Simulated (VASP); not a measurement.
# Rb (Pm-3m) in VASP: a series of runs

The runs below take Rb through single point, with PBEsol.

All numbers are computed with VASP 6.6.1; they aren't measurements. Logs are shortened: lines on timing, memory, paths and dates and some standing lists are left out, and cuts for length are marked.

### 1 The cell of the first run

Symmetry: Pm-3m, No. 221, cubic system. Conventional cell: a = 4.533 Å, b = 4.533 Å, c = 4.533 Å, α = 90.00°, β = 90.00°, γ = 90.00°.

This isn't the form of Rb at room conditions, which is bcc.

### 2 Single point, PBEsol

Contents of INCAR:

```
SYSTEM = Rb
ALGO = Normal
EDIFF = 1E-6
ENCUT = 500
GGA = PS
GGA_COMPAT = .False.
ISIF = 2
ISMEAR = -1
LASPH = .True.
LCHARG = .True.
LELF = .True.
LREAL = .False.
LVHAR = .True.
LWAVE = .False.
NBANDS = 10
NELM = 120
PREC = Accurate
SIGMA = 0.05
```

Contents of KPOINTS:

```
k-points
0
Gamma
  9 9 9
  0 0 0
```

Contents of POSCAR:

```
Rb
1.0
    4.5334683676      0.0000000000      0.0000000000
    0.0000000000      4.5334683676      0.0000000000
    0.0000000000      0.0000000000      4.5334683676
Rb
1
Direct
    0.0000000000      0.0000000000      0.0000000000
```

Potentials or basis: VASP PAW PBE potentials, release 64 (Rb_sv).

The run is started by

```bash
> cat potpaw_PBE.64/Rb_sv/POTCAR > POTCAR
> mpirun -np 1 vasp_std > vasp.out
```

OUTCAR:

```text
SYSTEM = Rb
   EDIFF = 1E-6
   ENCUT = 500
   GGA = PS
   ISIF = 2
   ISMEAR = -1
   LASPH = .True.
   LREAL = .False.
   NELM = 120
   PREC = Accurate

 ion  position               nearest neighbor table
   1  0.000  0.000  0.000-

  LATTYP: Found a simple cubic cell.
 ALAT       =     4.5334683676

  Lattice vectors:

 A1 = (   4.5334683676,   0.0000000000,   0.0000000000)
 A2 = (   0.0000000000,   4.5334683676,   0.0000000000)
 A3 = (   0.0000000000,   0.0000000000,   4.5334683676)

Analysis of symmetry for initial positions (statically):
=====================================================================
 Subroutine PRICEL returns:
 Original cell was already a primitive cell.

 Routine SETGRP: Setting up the symmetry group for a
 simple cubic supercell.

 Subroutine GETGRP returns: Found 48 space group operations
 (whereof 48 operations were pure point group operations)
 out of a pool of 48 trial point group operations.

The static configuration has the point symmetry O_h .

Analysis of symmetry for dynamics (positions and initial velocities):
=====================================================================
 Subroutine PRICEL returns:
 Original cell was already a primitive cell.

 Routine SETGRP: Setting up the symmetry group for a
 simple cubic supercell.

 Subroutine GETGRP returns: Found 48 space group operations
 (whereof 48 operations were pure point group operations)
 out of a pool of 48 trial point group operations.

The dynamic configuration has the point symmetry O_h .

 Subroutine INISYM returns: Found 48 space group operations
 (whereof 48 operations are pure point group operations),
 and found     1 'primitive' translations

----------------------------------------------------------------------------------------

                                     Primitive cell

  volume of cell :      93.1734

  direct lattice vectors                    reciprocal lattice vectors
     4.533468368  0.000000000  0.000000000     0.220581665  0.000000000  0.000000000
     0.000000000  4.533468368  0.000000000     0.000000000  0.220581665  0.000000000
     0.000000000  0.000000000  4.533468368     0.000000000  0.000000000  0.220581665

  length of vectors
     4.533468368  4.533468368  4.533468368     0.220581665  0.220581665  0.220581665

  position of ions in fractional coordinates (direct lattice)
     0.000000000  0.000000000  0.000000000

  ion indices of the primitive-cell ions
   primitive index   ion index
                 1           1

----------------------------------------------------------------------------------------

 KPOINTS: k-points

Automatic generation of k-mesh.
 Grid dimensions read from file:
 generate k-points for:    9    9    9

 Generating k-lattice:

  Cartesian coordinates                     Fractional coordinates (reciprocal lattice)
     0.024509074  0.000000000  0.000000000     0.111111111  0.000000000  0.000000000
     0.000000000  0.024509074  0.000000000     0.000000000  0.111111111  0.000000000
     0.000000000  0.000000000  0.024509074     0.000000000  0.000000000  0.111111111

  Length of vectors
     0.024509074  0.024509074  0.024509074

  Shift w.r.t. Gamma in fractional coordinates (k-lattice)
     0.000000000  0.000000000  0.000000000

 Subroutine IBZKPT returns following result:
 ===========================================

 Found     35 irreducible k-points:

 Following reciprocal coordinates:
            Coordinates               Weight
  0.000000  0.000000  0.000000      1.000000
  0.111111  0.000000  0.000000      6.000000
  0.222222  0.000000  0.000000      6.000000
  0.333333  0.000000  0.000000      6.000000
  0.444444  0.000000  0.000000      6.000000
  0.111111  0.111111  0.000000     12.000000
[... 16 lines left out ...]
  0.333333  0.333333  0.111111     24.000000
  0.444444  0.333333  0.111111     48.000000
 [... further k-points ...]
   k-points           NKPTS =     35   k-points in BZ     NKDIM =     35   number of bands    NBANDS=     10
   number of dos      NEDOS =    301   number of ions     NIONS =      1
   total plane-waves  NPLWV =  46656
   dimension x,y,z NGX =    36 NGY =   36 NGZ =   36
   dimension x,y,z NGXF=    72 NGYF=   72 NGZF=   72
   ions per type =               1
   NGX,Y,Z   is equivalent  to a cutoff of  13.20, 13.20, 13.20 a.u.
   NGXF,Y,Z  is equivalent  to a cutoff of  26.40, 26.40, 26.40 a.u.
 SYSTEM =  Rb
   PREC   = accura    normal or accurate (medium, high low for compatibility)
   ISTART =      0    job   : 0-new  1-cont  2-samecut
   ICHARG =      2    charge: 1-file 2-atom 10-const
   ISPIN  =      1    spin polarized calculation?
   LNONCOLLINEAR =      F non collinear calculations
   LSORBIT =      F    spin-orbit coupling
   LASPH  =      T    aspherical Exc in radial PAW
   ENCUT  =  500.0 eV  36.75 Ry    6.06 a.u.   8.27  8.27  8.27*2*pi/ulx,y,z
   NELM   =    120;   NELMIN=  2; NELMDL= -5     # of ELM steps
   EDIFF  = 0.1E-05   stopping-criterion for ELM
   LREAL  =      F    real-space projection
   EDIFFG = 0.1E-04   stopping-criterion for IOM
   NSW    =      0    number of steps for IOM
   IBRION =     -1    ionic relax: 0-MD 1-quasi-New 2-CG
   NFREE  =      0    steps in history (QN), initial steepest desc. (CG)
   ISIF   =      2    stress and relaxation
   ISYM   =      2    0-nonsym 1-usesym 2-fastsym
   POTIM  = 0.5000    time-step for ionic-motion
   TEBEG  =    0.0;   TEEND  =   0.0 temperature during run
   PSTRESS=    0.0 pullay stress
   NELECT =       9.0000    total number of electrons
   NUPDOWN=      -1.0000    fix difference up-down
   EMIN   =  10.00;   EMAX   =-10.00  energy-range for DOS
   EFERMI =   0.00;   METHOD = LEGACY
   ISMEAR =    -1;   SIGMA  =   0.05  broadening in eV -4-tet -1-fermi 0-gaus
   EFERMI_NEDOS =   21; number of points for ismear=-14 and -15
   IALGO  =     38    algorithm
   IMIX   =      4    mixing-type and parameters
     AMIX     =   0.40;   BMIX     =  1.00
     AMIX_MAG =   1.60;   BMIX_MAG =  1.00
  volume/ion in A,a.u.               =      93.17       628.76
  Fermi-wavevector in a.u.,A,eV,Ry     =   0.751147  1.419462  7.676709  0.564222
  Thomas-Fermi vector in A             =   1.848062
   LORBIT       =      0    0 simple, 1 ext, 2 COOP (PROOUT), +10 PAW based schemes
   GGA     = PS    functional components
   LHFCALC =     F    Hartree Fock is set to
   AEXX    =    0.0000 exact exchange contribution
   IVDW    =     0    specifies the selected vdW correction
   LEPSILON=     F    determine dielectric tensor
   LRPA    =     F    only Hartree local field effects (RPA)
 non-spin polarized calculation
  energy-cutoff  :      500.00
  volume of cell :       93.17
 maximum number of plane-waves:      2385
 NGX is ok and might be reduce to    36

 number of electron       9.0000000 magnetization

 Free energy of the ion-electron system (eV)
  ---------------------------------------------------
  ext. energy  EPLUGINS =         0.00000000
  ---------------------------------------------------
  free energy    TOTEN  =        -0.92851565 eV

  energy without entropy =       -0.92124109  energy(sigma->0) =       -0.92487837

 E-fermi :  -0.0855     XC(G=0):  -5.4544

 val. band max:       -0.1198077493   @ k =   0.3333   0.3333   0.1111
 cond. band min:      -0.0419640014   @ k =   0.4444   0.2222   0.0000
 fundamental gap:      0.0778437479
 Fermi energy:        -0.0854536767

 k-point     1 :       0.0000    0.0000    0.0000
  band No.  band energies     occupation
      1     -29.1004      2.00000
      2     -13.1290      2.00000
      3     -13.1290      2.00000
      4     -13.1290      2.00000
      5      -2.0307      2.00000
      6       2.2388      0.00000
      7       2.2388      0.00000
      8       5.8091      0.00000
      9       5.8091      0.00000
     10       5.8092      0.00000

 k-point     2 :       0.1111    0.0000    0.0000
  band No.  band energies     occupation
      1     -29.0997      2.00000
      2     -13.1462      2.00000
      3     -13.1276      2.00000
      4     -13.1276      2.00000
      5      -1.9172      2.00000
      6       2.1860      0.00000
      7       2.2938      0.00000
      8       5.2239      0.00000
      9       5.2239      0.00000
     10       5.3610      0.00000

 k-point     3 :       0.2222    0.0000    0.0000
  band No.  band energies     occupation
      1     -29.0980      2.00000
      2     -13.1891      2.00000
      3     -13.1239      2.00000
      4     -13.1239      2.00000
      5      -1.5890      2.00000
      6       1.8790      0.00000
      7       2.4460      0.00000
      8       4.6871      0.00000
      9       4.6871      0.00000
     10       5.0750      0.00000

 k-point     4 :       0.3333    0.0000    0.0000
  band No.  band energies     occupation
      1     -29.0961      2.00000
      2     -13.2372      2.00000
      3     -13.1197      2.00000
      4     -13.1197      2.00000
      5      -1.0788      2.00000
      6       1.2260      0.00000
      7       2.6489      0.00000
      8       4.2988      0.00000
      9       4.2988      0.00000
     10       5.4702      0.00000
[... 222 lines left out ...]
 k-point    22 :       0.4444    0.2222    0.1111
  band No.  band energies     occupation
      1     -29.0919      2.00000
      2     -13.2583      2.00000
      3     -13.1728      2.00000
      4     -13.1282      2.00000
      5       0.0542      0.11544
      6       0.7822      0.00000
      7       2.8171      0.00000
      8       3.1942      0.00000
      9       4.1123      0.00000
     10       4.7639      0.00000

 k-point    23 :       0.3333    0.3333    0.1111
  band No.  band energies     occupation
      1     -29.0913      2.00000
      2     -13.2238      2.00000
      3     -13.2209      2.00000
      4     -13.1268      2.00000
      5      -0.1198      1.33063
      6       1.6465      0.00000
      7       2.1266      0.00000
      8       3.3060      0.00000
      9       4.0525      0.00000
     10       4.5745      0.00000

 k-point    24 :       0.4444    0.3333    0.1111
  band No.  band energies     occupation
      1     -29.0901      2.00000
      2     -13.2521      2.00000
      3     -13.2186      2.00000
      4     -13.1240      2.00000
      5       0.4197      0.00008
      6       1.1225      0.00000
      7       2.3590      0.00000
      8       2.9363      0.00000
      9       4.2613      0.00000
     10       4.5084      0.00000

 [... further k-points ...]

------------------------ aborting loop because EDIFF is reached ----------------------------------------

  FORCE on cell =-STRESS in cart. coord.  units (eV):
  Direction    XX          YY          ZZ          XY          YZ          ZX
  --------------------------------------------------------------------------------------
  -------------------------------------------------------------------------------------
  Total        0.0022772      0.0022772      0.0022772     -0.0000000     -0.0000000      0.0000000
  in kB        0.0391574      0.0391574      0.0391574     -0.0000000     -0.0000000      0.0000000
  external PRESSURE =       0.0391574 kB  Pullay stress =       0.0000000 kB

 VOLUME and BASIS-vectors are now :
 -----------------------------------------------------------------------------
  energy-cutoff  :      500.00
  volume of cell :       93.17
      direct lattice vectors                 reciprocal lattice vectors
     4.533468368  0.000000000  0.000000000     0.220581665  0.000000000  0.000000000
     0.000000000  4.533468368  0.000000000     0.000000000  0.220581665  0.000000000
     0.000000000  0.000000000  4.533468368     0.000000000  0.000000000  0.220581665

 POSITION                                       TOTAL-FORCE (eV/Angst)
 -----------------------------------------------------------------------------------
      0.00000      0.00000      0.00000         0.000000      0.000000      0.000000
 -----------------------------------------------------------------------------------
    total drift:                                0.000000      0.000000     -0.000000

  FREE ENERGIE OF THE ION-ELECTRON SYSTEM (eV)
  ---------------------------------------------------
  free  energy   TOTEN  =        -0.9285156485 eV

  energy  without entropy=       -0.9212410905  energy(sigma->0) =       -0.92487837
```

Wall time 19 s (1 thread of Intel Xeon 8481C, shared host); peak memory 0.21 GiB.

What came out:

```yaml
Free_energy: -0.9285 eV
Pressure: 0.0 GPa
Band_gap_on_the_k_mesh: zero (an odd number of electrons rules out a gap without spin polarisation)
```

Levels at points of the mesh, in eV from the Fermi level:
```
           k point  band 2  band 3  band 4  band 5  band 6  band 7  band 8  band 9
(0.00, 0.00, 0.00)  -13.04  -13.04  -13.04   -1.95    2.32    2.32    5.89    5.89
```

Caveat: the PAW data sets were made with another functional, which shifts forces and pressure a little.

### 3 Single point, PBEsol

This run uses another cell than the first one, of 92.24 Å³/atom.

Contents of INCAR:

```
PREC = Accurate ; ENCUT = 500
EDIFF = 1E-6 ; ISMEAR = -1
SIGMA = 0.05 ; LREAL = False
LASPH = True ; NELM = 120
ALGO = Normal ; ISIF = 2
LWAVE = False ; LCHARG = True
GGA = PS ; LELF = True
LVHAR = True ; NBANDS = 10
GGA_COMPAT = False
```

Contents of KPOINTS:

```
Automatic mesh
0
Gamma
  9 9 9
```

Contents of POSCAR:

```
Rb
1.0
    4.5183061527      0.0000000000      0.0000000000
    0.0000000000      4.5183061527      0.0000000000
    0.0000000000      0.0000000000      4.5183061527
Rb
1
Direct
    0.0000000000      0.0000000000      0.0000000000
```

Potentials or basis: VASP PAW PBE potentials, release 64 (Rb_sv).

The run is started by

```bash
> cat potpaw_PBE.64/Rb_sv/POTCAR > POTCAR
> mpirun -np 1 vasp_std > vasp.out
```

Run time: 17 s. Hardware: 1 thread of Intel Xeon (Emerald Rapids), shared host; peak memory 0.21 GiB.

Results (log left out):

```
Free energy            : -0.9284 eV
Pressure               : 0.0 GPa
Band gap on the k mesh : zero (an odd number of electrons rules out a gap without spin polarisation)
```

Levels at points of the mesh, in eV from the Fermi level:
| k point | band 3 | band 4 | band 5 | band 6 | band 7 | band 8 |
| --- | --- | --- | --- | --- | --- | --- |
| (0.00, 0.00, 0.00) | -13.04 | -13.04 | -1.96 | 2.32 | 2.32 | 5.93 |

Caveat: the PAW data sets were made with another functional, which shifts forces and pressure a little.

The gap in the log of VASP goes by the Fermi energy; the results here count the filled bands.